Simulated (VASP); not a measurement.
Here is a VASP 6.6.1 calculation.

File INCAR:

```
PREC     = Accurate       # precision mode
ENCUT    = 520            # plane-wave cutoff, eV
EDIFF    = 1E-7           # SCF threshold, eV
ISMEAR   = -1             # smearing method
SIGMA    = 0.02           # smearing width, eV
LREAL    = False          # projectors in reciprocal space
LASPH    = True           # aspherical terms in the spheres
NELM     = 100            # most SCF steps
ALGO     = Normal         # electronic algorithm
ISIF     = 2              # what is computed and relaxed
LWAVE    = False          # write WAVECAR
LCHARG   = False          # write CHGCAR
LDIPOL   = True         
IDIPOL   = 3            
DIPOL    = 0.5 0.5 0.296
GGA      = PS             # functional
NBANDS   = 21             # bands
```

Contents of KPOINTS:

```
regular mesh
0
Gamma
  12 12 1
```

The input POSCAR:

```
RuBrCl
1.0
    3.4814068878      0.0000000000      0.0000000000
   -1.7407034439      3.0149868058      0.0000000000
    0.0000000000      0.0000000000     30.4143633616
Ru Cl Br
1 1 1
Direct
    0.3333333333      0.6666666667      0.2899363549
    0.6666666667      0.3333333333      0.3489050436
    0.6666666667      0.3333333333      0.2488970586
```

Potentials or basis: VASP PAW PBE potentials, release 64 (Ru_pv, Cl, Br).

Launch:

```sh
$ cat potpaw_PBE.64/Ru_pv/POTCAR potpaw_PBE.64/Cl/POTCAR potpaw_PBE.64/Br/POTCAR > POTCAR
$ mpirun -np 1 vasp_std > vasp.out
```

Problem. What does it give for the band gap on the k mesh?

Solution. 0.40 eV, indirect (least direct gap 0.68 eV).

Problem. Estimate the largest force.

Solution. 0.032 eV/Å.

Forces on the atoms (eV/Å):
```
Ru   0.000  0.000  0.032
Cl   0.000  0.000 -0.002
Br   0.000  0.000 -0.030
```

Caveat: the PAW data sets were made with another functional, which shifts forces and pressure a little.

Cost: the PBEsol single point behind this (3 atoms in its input) took 2.5 min of wall time on one MPI rank of Intel Xeon 6975P-C (Granite Rapids). The host was shared with other jobs, which can slow a run.
